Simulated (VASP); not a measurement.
# LaF2 in VASP: further runs

Runs on LaF2. Level: PBEsol. Tasks: relaxation of cell and atoms, relaxation of shape and atoms at fixed volume, single point.

Program: VASP 6.6.1. These are calculated values, not measurements. Logs are shortened: lines on timing, memory, paths and dates and some standing lists are left out, and cuts for length are marked.

### Step 1. The cell of the first run

It takes space group P-3m1 (No. 164, trigonal). The conventional cell has a = 3.345 Å, b = 3.345 Å, c = 5.396 Å, α = 90.00°, β = 90.00°, γ = 120.00°. Within 3.1 Å of La (site symmetry -3m) lie 6 F at 2.36 Å. F (site symmetry 3m) has 3 La at 2.36 Å within 3.1 Å.

### Step 2. Relaxation of cell and atoms, PBEsol

Contents of INCAR:

```
PREC = Accurate ; ENCUT = 600
EDIFF = 1E-6 ; ISMEAR = 0
SIGMA = 0.05 ; LREAL = F
LASPH = T ; NELM = 100
ALGO = Normal ; ISIF = 3
LWAVE = F ; LCHARG = F
GGA = PS ; IBRION = 2
NSW = 80 ; EDIFFG = -0.01
```

Contents of KPOINTS:

```
regular mesh
0
Gamma
  10 10 6
```

Contents of POSCAR:

```
LaF2
1.0
    3.3450635172      0.0000000000      0.0000000000
   -1.6725317586      2.8969099832      0.0000000000
    0.0000000000      0.0000000000      5.3962817117
La F
1 2
Direct
    0.0000000000      0.0000000000      0.0000000000
    0.3333333333      0.6666666667      0.2520000000
    0.6666666667      0.3333333333      0.7480000000
```

Potentials or basis: VASP PAW PBE potentials, release 64 (La, F).

Run with:

```
> cat potpaw_PBE.64/La/POTCAR potpaw_PBE.64/F/POTCAR > POTCAR
> mpirun -np 1 vasp_std > vasp.out
```

OUTCAR:

```text
PREC = Accurate
   ENCUT = 600
   EDIFF = 1E-6
   ISMEAR = 0
   LREAL = F
   LASPH = T
   NELM = 100
   ISIF = 3
   GGA = PS
   IBRION = 2
   NSW = 80
   EDIFFG = -0.01

 ion  position               nearest neighbor table
   1  0.000  0.000  0.000-   2 2.36   3 2.36   3 2.36   2 2.36   3 2.36   2 2.36
   2  0.333  0.667  0.252-   1 2.36   1 2.36   1 2.36
   3  0.667  0.333  0.748-   1 2.36   1 2.36   1 2.36

  LATTYP: Found a hexagonal cell.
 ALAT       =     3.3450635172
 C/A-ratio  =     1.6132075472

  Lattice vectors:

 A1 = (   3.3450635172,   0.0000000000,   0.0000000000)
 A2 = (  -1.6725317586,   2.8969099832,   0.0000000000)
 A3 = (   0.0000000000,   0.0000000000,   5.3962817117)

Analysis of symmetry for initial positions (statically):
=====================================================================
 Subroutine PRICEL returns:
 Original cell was already a primitive cell.

 Routine SETGRP: Setting up the symmetry group for a
 hexagonal supercell.

 Subroutine GETGRP returns: Found 12 space group operations
 (whereof 12 operations were pure point group operations)
 out of a pool of 24 trial point group operations.

The static configuration has the point symmetry D_3d.

Analysis of symmetry for dynamics (positions and initial velocities):
=====================================================================
 Subroutine PRICEL returns:
 Original cell was already a primitive cell.

 Routine SETGRP: Setting up the symmetry group for a
 hexagonal supercell.

 Subroutine GETGRP returns: Found 12 space group operations
 (whereof 12 operations were pure point group operations)
 out of a pool of 24 trial point group operations.

The dynamic configuration has the point symmetry D_3d.

 Subroutine INISYM returns: Found 12 space group operations
 (whereof 12 operations are pure point group operations),
 and found     1 'primitive' translations

----------------------------------------------------------------------------------------

                                     Primitive cell

  volume of cell :      52.2918

  direct lattice vectors                    reciprocal lattice vectors
     3.345063517  0.000000000  0.000000000     0.298947986  0.172597700  0.000000000
    -1.672531759  2.896909983  0.000000000     0.000000000  0.345195400  0.000000000
     0.000000000  0.000000000  5.396281712     0.000000000  0.000000000  0.185312786

  length of vectors
     3.345063517  3.345063517  5.396281712     0.345195400  0.345195400  0.185312786

  position of ions in fractional coordinates (direct lattice)
     0.000000000  0.000000000  0.000000000
     0.333333333  0.666666667  0.252000000
     0.666666667  0.333333333  0.748000000

  ion indices of the primitive-cell ions
   primitive index   ion index
                 1           1
                 2           2
                 3           3

----------------------------------------------------------------------------------------

 KPOINTS: regular mesh

Automatic generation of k-mesh.
 Grid dimensions read from file:
 generate k-points for:   10   10    6

 Generating k-lattice:

  Cartesian coordinates                     Fractional coordinates (reciprocal lattice)
     0.029894799  0.017259770  0.000000000     0.100000000  0.000000000  0.000000000
     0.000000000  0.034519540  0.000000000     0.000000000  0.100000000  0.000000000
     0.000000000  0.000000000  0.030885464     0.000000000  0.000000000  0.166666667

  Length of vectors
     0.034519540  0.034519540  0.030885464

  Shift w.r.t. Gamma in fractional coordinates (k-lattice)
     0.000000000  0.000000000  0.000000000

 Subroutine IBZKPT returns following result:
 ===========================================

 Found     72 irreducible k-points:

 Following reciprocal coordinates:
            Coordinates               Weight
  0.000000  0.000000  0.000000      1.000000
  0.100000  0.000000  0.000000      6.000000
  0.200000  0.000000  0.000000      6.000000
  0.300000  0.000000  0.000000      6.000000
  0.400000  0.000000  0.000000      6.000000
[... 41 lines left out ...]

 number of electron      25.0000003 magnetization

 Free energy of the ion-electron system (eV)
  ---------------------------------------------------
  ext. energy  EPLUGINS =         0.00000000
  ---------------------------------------------------
  free energy    TOTEN  =       -18.65649372 eV

  energy without entropy =      -18.64929690  energy(sigma->0) =      -18.65289531

------------------------ aborting loop because EDIFF is reached ----------------------------------------

  FORCE on cell =-STRESS in cart. coord.  units (eV):
  Direction    XX          YY          ZZ          XY          YZ          ZX
  --------------------------------------------------------------------------------------
  -------------------------------------------------------------------------------------
  Total        4.8109647      4.8109647      3.1736143     -0.0000000      0.0000000     -0.0000000
  in kB      147.4038301    147.4038301     97.2368189     -0.0000000      0.0000000     -0.0000000
  external PRESSURE =     130.6814930 kB  Pullay stress =       0.0000000 kB
[... 92 lines left out ...]
  FREE ENERGIE OF THE ION-ELECTRON SYSTEM (eV)
  ---------------------------------------------------
  free  energy   TOTEN  =       -18.9164834796 eV

  energy  without entropy=      -18.9087990414  energy(sigma->0) =      -18.91264126

[... ionic steps 4 to 26 ...]

--------------------------------------- Ionic step       27  -------------------------------------------

 number of electron      25.0000002 magnetization

------------------------ aborting loop because EDIFF is reached ----------------------------------------

  FORCE on cell =-STRESS in cart. coord.  units (eV):
  Direction    XX          YY          ZZ          XY          YZ          ZX
  --------------------------------------------------------------------------------------
  -------------------------------------------------------------------------------------
  Total        0.0686866      0.0686866      0.0697014     -0.0000000      0.0000000      0.0000000
  in kB        2.0159626      2.0159626      2.0457477     -0.0000000      0.0000000      0.0000000
  external PRESSURE =       2.0258910 kB  Pullay stress =       0.0000000 kB
[... 59 lines left out ...]
  energy  without entropy=      -18.9502069590  energy(sigma->0) =      -18.95253542

--------------------------------------- Ionic step       29  -------------------------------------------

 number of electron      25.0000001 magnetization

 Free energy of the ion-electron system (eV)
  ---------------------------------------------------
  ext. energy  EPLUGINS =         0.00000000
  ---------------------------------------------------
  free energy    TOTEN  =       -18.95512617 eV

  energy without entropy =      -18.95065071  energy(sigma->0) =      -18.95288844

 E-fermi :   6.9220     XC(G=0):  -9.4943

 val. band max:        6.9196076155   @ k =   0.2000   0.2000   0.1667
 cond. band min:       6.9283188538   @ k =   0.2000   0.1000   0.0000
 fundamental gap:      0.0087112383
 Fermi energy:         6.9220486676

 k-point     1 :       0.0000    0.0000    0.0000
  band No.  band energies     occupation
      1     -26.9356      2.00000
      2     -18.7242      2.00000
      3     -18.3750      2.00000
      4      -9.9523      2.00000
      5      -9.8384      2.00000
      6      -9.8384      2.00000
[... 8 lines left out ...]
     15       8.0198      0.00000
     16       8.4390      0.00000
[... 420 lines left out ...]
  band No.  band energies     occupation
      1     -26.5903      2.00000
      2     -18.8761      2.00000
      3     -18.5454      2.00000
      4     -10.9473      2.00000
      5     -10.3048      2.00000
      6     -10.2596      2.00000
[... 8 lines left out ...]
     15       8.0877      0.00000
     16       8.3105      0.00000

 [... further k-points ...]

------------------------ aborting loop because EDIFF is reached ----------------------------------------

  FORCE on cell =-STRESS in cart. coord.  units (eV):
  Direction    XX          YY          ZZ          XY          YZ          ZX
  --------------------------------------------------------------------------------------
  -------------------------------------------------------------------------------------
  Total       -0.0000620     -0.0000620      0.0105867      0.0000000      0.0000000     -0.0000000
  in kB       -0.0018086     -0.0018086      0.3089100      0.0000000      0.0000000     -0.0000000
  external PRESSURE =       0.1017642 kB  Pullay stress =       0.0000000 kB
[... 18 lines left out ...]
  FREE ENERGIE OF THE ION-ELECTRON SYSTEM (eV)
  ---------------------------------------------------
  free  energy   TOTEN  =       -18.9551261658 eV

  energy  without entropy=      -18.9506507102  energy(sigma->0) =      -18.95288844

 reached required accuracy - stopping structural energy minimisation
```

It took 34 min on 1 thread of Oxide Virtual Turin-like, shared host; peak memory 0.23 GiB.

What came out:

```
Free energy                            : -18.9551 eV
Relaxed volume                         : 18.30 Å³/atom
Relaxed cell                           : a = 3.576 Å, b = 3.576 Å, c = 4.957 Å, α = 90.00°, β = 90.00°, γ = 120.00°
Space group after relaxing (to 0.05 Å) : P-3m1 (No. 164)
Energy gained by relaxing              : 99.5 meV/atom
Ionic steps                            : 29
Pressure after relaxing                : 0.0 GPa
Largest force after relaxing           : 0.008 eV/Å
```

Forces on the atoms (eV/Å):
```
La   0.000  0.000  0.000
F    0.000  0.000  0.008
F    0.000  0.000 -0.008
```

The path:
```
step  energy change (eV)  largest force (eV/Å)  pressure (GPa)  volume (Å³)
   1              0.0000                1.1985           13.07        52.29
   2             -0.1123                1.0557           -6.42        63.79
   3             -0.2600                0.2584            0.01        58.30
   4             -0.2600                0.2351            0.21        58.18
   5             -0.2772                0.1495            0.12        58.49
   6             -0.2911                0.0546           -0.25        59.32
   7             -0.2922                0.0176           -0.16        59.16
   8             -0.2922                0.0133           -0.13        59.14
   9             -0.2923                0.0344            0.03        58.96
  10             -0.2923                0.0464            0.13        58.85
  11             -0.2924                0.0476            0.15        58.82
  12             -0.2925                0.0501            0.15        58.71
  13             -0.2929                0.0550            0.21        58.49
  14             -0.2935                0.0657            0.31        58.06
  15             -0.2946                0.0894            0.50        57.19
  16             -0.2953                0.1375            1.02        55.47
  17             -0.2954                0.1356            1.00        55.44
  18             -0.2957                0.1306            0.97        55.36
  19             -0.2962                0.1199            0.92        55.19
  20             -0.2971                0.1004            0.79        54.86
  21             -0.2979                0.0611            0.57        54.19
  22             -0.2979                0.0460            0.51        53.94
  23             -0.2979                0.0484            0.54        54.00
  24             -0.2979                0.0547            0.56        54.09
  25             -0.2979                0.0527            0.52        54.05
  26             -0.2981                0.0447            0.46        54.18
  27             -0.2986                0.0244            0.20        54.59
  28             -0.2984                0.0178           -0.25        55.40
  29             -0.2986                0.0084            0.01        54.91
```

Final structure:
```
La F
1.0
     3.57641    0.00000    0.00000
    -1.78821    3.09727    0.00000
     0.00000    0.00000    4.95693
La F
1 2
Direct
  0.00000 0.00000 0.00000
  0.33333 0.66667 0.27135
  0.66667 0.33333 0.72865
```

Caveat: the PAW data sets were made with another functional, which shifts forces and pressure a little; spin-orbit coupling is left out, which moves the levels of the heavy elements; an odd number of electrons without spin polarisation forces a metal; a magnetic or distorted state may lie lower.

### Step 3. Relaxation of shape and atoms at fixed volume, PBEsol (volume scaled by 0.960)

Contents of INCAR:

```
ALGO = Normal
EDIFF = 1E-6
EDIFFG = -0.01
ENCUT = 600
GGA = PS
IBRION = 2
ISIF = 4
ISMEAR = 0
LASPH = T
LCHARG = F
LREAL = F
LWAVE = F
NELM = 60
NSW = 60
PREC = Accurate
SIGMA = 0.05
```

Contents of KPOINTS:

```
k-points
0
Gamma
  10 10 6
```

Contents of POSCAR:

```
LaF2
1.0
    3.5511180242      0.0000000000      0.0000000000
   -1.7755590121      3.0753584208      0.0000000000
    0.0000000000      0.0000000000      5.0144146226
La F
1 2
Direct
    0.0000000000      0.0000000000      0.0000000000
    0.3333333333      0.6666666667      0.2669899733
    0.6666666667      0.3333333333      0.7330100267
```

Potentials or basis: VASP PAW PBE potentials, release 64 (La, F).

Run with:

```
> cat potpaw_PBE.64/La/POTCAR potpaw_PBE.64/F/POTCAR > POTCAR
> mpirun -np 1 vasp_std > vasp.out
```

Wall time 7 min (1 thread of Oxide Virtual Turin-like, shared host); peak memory 0.22 GiB.

The run converged. Its results:

| Property | Result |
| --- | --- |
| Free energy | -18.9586 eV |
| Energy gained by relaxing | 1.8 meV/atom |
| Ionic steps | 6 |
| Pressure after relaxing | 0.0 GPa |

Forces on the atoms (eV/Å):
```
La   0.000  0.000  0.000
F    0.000  0.000  0.002
F    0.000  0.000 -0.002
```

The path:
```tsv
step	energy change (eV)	largest force (eV/Å)	pressure (GPa)	volume (Å³)
1	0.0000	0.1750	1.51	54.76
2	-0.0026	0.1097	1.06	54.76
3	-0.0047	0.0359	0.04	54.76
4	-0.0047	0.0174	0.17	54.76
5	-0.0051	0.0111	0.11	54.76
6	-0.0055	0.0022	-0.03	54.76
```

Final structure:
```
La F
1.0
     3.57631    0.00000    0.00000
    -1.78816    3.09718    0.00000
     0.00000    0.00000    4.94401
La F
1 2
Direct
  0.00000 0.00000 0.00000
  0.33333 0.66667 0.27217
  0.66667 0.33333 0.72783
```

Levels at points of the mesh, in eV from the Fermi level:
```csv
k point,band 10,band 11,band 12,band 13,band 14,band 15
"(0.00, 0.00, 0.00)",-6.72,-6.72,-6.58,0.24,0.81,1.10
"(0.50, 0.00, 0.00)",-7.05,-6.69,-6.15,-0.64,1.16,1.16
"(0.00, 0.00, 0.50)",-7.34,-6.87,-6.87,0.77,0.84,1.55
"(0.50, 0.00, 0.50)",-6.71,-6.44,-6.39,-0.36,1.16,1.17
```

Caveat: the cell differs from its parent crystal (volume scaled by 0.960); the PAW data sets were made with another functional, which shifts forces and pressure a little; spin-orbit coupling is left out, which moves the levels of the heavy elements; an odd number of electrons without spin polarisation forces a metal; a magnetic or distorted state may lie lower.

### Step 4. Single point, PBEsol (atom 2 (F) moved 0.08 Å along x)

Contents of INCAR:

```
PREC = Accurate
ENCUT = 520
EDIFF = 1E-6
ISMEAR = 0
SIGMA = 0.05
LREAL = False
LASPH = True
NELM = 100
ALGO = Normal
ISIF = 2
LWAVE = False
LCHARG = False
GGA = PS
NBANDS = 20
```

Contents of KPOINTS:

```
regular mesh
0
Gamma
  10 10 6
```

Contents of POSCAR:

```
LaF2
1.0
    3.5772404445      0.0000000000      0.0000000000
   -1.7886202223      3.0979811004      0.0000000000
    0.0000000000      0.0000000000      5.1473411983
La F
1 2
Direct
    0.0000000000      0.0000000000      0.0000000000
    0.3556969405      0.6666666667      0.2619082866
    0.6666666667      0.3333333333      0.7380917134
```

Run with:

```
> cat potpaw_PBE.64/La/POTCAR potpaw_PBE.64/F/POTCAR > POTCAR
> mpirun -np 1 vasp_std > vasp.out
```

Run time: 8.4 min. Hardware: 1 thread of Oxide Virtual Turin-like, shared host; peak memory 0.44 GiB.

The run converged. Its results:

* Free energy: -18.9479 eV
* Pressure: -0.1 GPa
* Largest force: 0.211 eV/Å

Forces in eV/Å, atoms in the order of the input:
```
La   0.204  0.014 -0.020
F   -0.210 -0.009  0.025
F    0.005 -0.005 -0.006
```

Stress tensor (GPa, compression positive):
```
-0.14  0.60 -0.73
 0.60 -0.17 -0.03
-0.73 -0.03 -0.13
```

Levels at points of the mesh, in eV from the Fermi level:
```csv
k point,band 9,band 10,band 11,band 12,band 13,band 14,band 15,band 16
"(0.00, 0.00, 0.00)",-7.61,-6.76,-6.74,-6.64,0.21,0.81,1.12,1.51
"(0.50, 0.00, 0.00)",-7.29,-6.97,-6.66,-6.19,-0.69,1.14,1.16,1.39
"(0.00, 0.50, 0.00)",-7.33,-6.98,-6.64,-6.21,-0.60,1.15,1.16,1.39
"(0.50, 0.50, 0.00)",-7.38,-6.98,-6.63,-6.23,-0.52,1.16,1.16,1.39
"(0.00, 0.00, 0.50)",-7.38,-7.31,-6.87,-6.82,0.71,0.83,1.53,1.54
"(0.50, 0.00, 0.50)",-7.22,-6.65,-6.49,-6.39,-0.50,1.15,1.17,1.36
"(0.00, 0.50, 0.50)",-7.19,-6.67,-6.49,-6.42,-0.41,1.15,1.17,1.37
"(0.50, 0.50, 0.50)",-7.17,-6.69,-6.48,-6.45,-0.33,1.16,1.16,1.37
```

Caveat: the cell differs from its parent crystal (atom 2 (F) moved 0.08 Å along x); the PAW data sets were made with another functional, which shifts forces and pressure a little; spin-orbit coupling is left out, which moves the levels of the heavy elements; an odd number of electrons without spin polarisation forces a metal; a magnetic or distorted state may lie lower.

### Step 5. Overview

| task | cell | cutoff (eV) | gap on the mesh (eV) | pressure (GPa) | relaxed volume (Å³/atom) | largest force (eV/Å) |
| --- | --- | --- | --- | --- | --- | --- |
| relaxation of cell and atoms | relaxed from a = 3.345, b = 3.345, c = 5.396 Å, angles 90.0, 90.0, 120.0°, 3 atoms | 600 | none | 0.0 | 18.30 | 0.01 |
| relaxation of shape and atoms at fixed volume | relaxed from a = 3.551, b = 3.551, c = 5.014 Å, angles 90.0, 90.0, 120.0°, 3 atoms | 600 | none | 0.0 | 18.25 | - |
| single point | a = 3.577, b = 3.577, c = 5.147 Å, angles 90.0, 90.0, 120.0°, 3 atoms | 520 | none | -0.1 | - | 0.21 |

Alike in all rows: level PBEsol; potentials or basis VASP PAW PBE potentials, release 64 (La, F); no spin polarisation; k mesh 10 × 10 × 6; smearing gaussian 0.05 eV.

Caveats: the PAW data sets were made with another functional, which shifts forces and pressure a little; spin-orbit coupling is left out, which moves the levels of the heavy elements; an odd number of electrons without spin polarisation forces a metal; a magnetic or distorted state may lie lower.

Absolute energies hang on the potentials; compare differences alone.
